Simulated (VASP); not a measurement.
Wanted: the native input for a VASP 6.6.1 run.

```yaml
Task: single point
Functional: PBEsol
Potentials_or_basis: VASP PAW PBE potentials, release 64 (Al, C, H)
Cutoff: 520 eV
k_mesh: 1 × 1 × 1
Occupations: fermi-dirac, width 0.05 eV
Spin: no spin polarisation
Dipole_correction: no
Further_INCAR_settings: ALGO = Normal; EDIFF = 1e-06; NBANDS = 34; NELMDL = -8
```

The structure of Al12HC lies in POSCAR:

```
Al12HC
1.0
    5.7275650000      0.0000000000      0.0000000000
    2.8637820000      4.9602170000      0.0000000000
    0.0000000000      0.0000000000     16.6765370000
Al C H
12 1 1
Direct
    0.1666666208      0.1666667003      0.0599644878
    0.6666667081      0.1666667003      0.0599644878
    0.1666666712      0.6666665995      0.0599644878
    0.6666667585      0.6666665995      0.0599644878
   -0.1737504228      0.3262496379      0.1946654752
    0.3202394074      0.3257339346      0.2098869208
   -0.1742661304      0.8202393161      0.2098869208
    0.3333962972      0.8333962002      0.1961831764
   -0.0135349422      0.0532125913      0.3300476592
    0.4738110376     -0.0261889752      0.3619592605
    0.0571608008      0.5571607049      0.3616581788
    0.5532125241      0.4864652091      0.3300476592
    0.2680688515      0.7680690179      0.3906884265
    0.6716897403      0.1716898676      0.3875948586
```

These files were run (other wordings do the same):

INCAR

```
SYSTEM = Al12HC
ALGO = Normal
EDIFF = 1E-6
ENCUT = 520
GGA = PS
GGA_COMPAT = .False.
ISIF = 2
ISMEAR = -1
LASPH = .True.
LCHARG = .False.
LREAL = .False.
LWAVE = .False.
NBANDS = 34
NELM = 120
NELMDL = -8
PREC = Accurate
SIGMA = 0.05
```

KPOINTS

```
k-points
0
Gamma
  1 1 1
  0 0 0
```

Potentials or basis: VASP PAW PBE potentials, release 64 (Al, C, H).

Command:

```bash
$ cat potpaw_PBE.64/Al/POTCAR potpaw_PBE.64/C/POTCAR potpaw_PBE.64/H/POTCAR > POTCAR
$ mpirun -np 1 vasp_gam > vasp.out
```

It gave:

```json
{"Largest force": "1.356 eV/Å", "Band gap on the k mesh": "zero (an odd number of electrons rules out a gap without spin polarisation)"}
```

Caveat: the k points lie up to 1.27 Å⁻¹ apart, too coarse for converged energies and pressures of a metal; there is no dipole correction, which matters where the two faces differ; the PAW data sets were made with another functional, which shifts forces and pressure a little.

It took 60 s on 1 thread of Intel Xeon 8481C, on a shared host, peak memory 0.6 GiB.
